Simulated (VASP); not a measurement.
**Ho3N: single point with PBE**

Crystal: Ho3N.

```
CELL_PARAMETERS angstrom
-1.77164 1.77164 7.07716
1.77164 -1.77164 7.07716
1.77164 1.77164 -7.07716
ATOMIC_POSITIONS crystal
Ho 0.66355 0.66355 0.00000
Ho 0.33645 0.33645 0.00000
Ho 0.00000 0.00000 0.00000
N 0.50000 0.50000 0.00000
```

The cell was generated, and may not be a known phase.

```yaml
Program: VASP 6.6.1
Task: single point
Functional: PBE
Potentials_or_basis: VASP PAW PBE potentials, release 64 (Ho_3, N), 4f in core
Cutoff: 600 eV
k_mesh: 14 × 14 × 14
Occupations: gaussian, width 0.1 eV
Spin: no spin polarisation
```

| Item | Value |
| --- | --- |
| Pressure | 0.7 GPa |
| Largest force | 0.057 eV/Å |
| Band gap on the k mesh | zero (bands 16 and 17 overlap by 1.10 eV) |

Forces on the atoms (eV/Å):
```
Ho   0.000  0.000  0.057
Ho   0.000  0.000 -0.057
Ho   0.000  0.000  0.000
N    0.000  0.000  0.000
```

Stress tensor (GPa, compression positive):
```
0.56 0.00 0.00
0.00 0.56 0.00
0.00 0.00 0.96
```

Levels at points of the mesh, in eV from the Fermi level:
```tsv
k point	band 12	band 13	band 14	band 15	band 16	band 17	band 18	band 19	band 20	band 21
(0.00, 0.00, 0.00)	-3.33	-2.15	-1.97	-1.97	-0.76	-0.48	1.36	1.82	1.82	2.37
(0.50, 0.00, 0.00)	-3.99	-3.59	-1.50	-1.05	-0.14	0.80	1.07	1.20	1.75	2.37
(0.50, 0.50, 0.00)	-3.04	-2.93	-1.83	-1.04	-0.82	-0.48	0.51	1.20	3.80	3.83
(0.50, 0.50, 0.50)	-3.11	-2.27	-2.01	-2.01	-1.25	0.99	1.11	2.34	2.34	3.01
```

It took 15 min on 1 thread of Intel(R) Xeon(R) 6975P-C (Granite Rapids) (shared host), peak memory 0.89 GiB.

Caveat: spin-orbit coupling is left out, which moves the levels of the heavy elements; the 4f electrons are frozen in the core, so they carry no moment and show no levels; the run has no spin polarisation. With open d or f shells a metallic result of PBE can be an artefact of self-interaction; +U or a hybrid may open a gap.
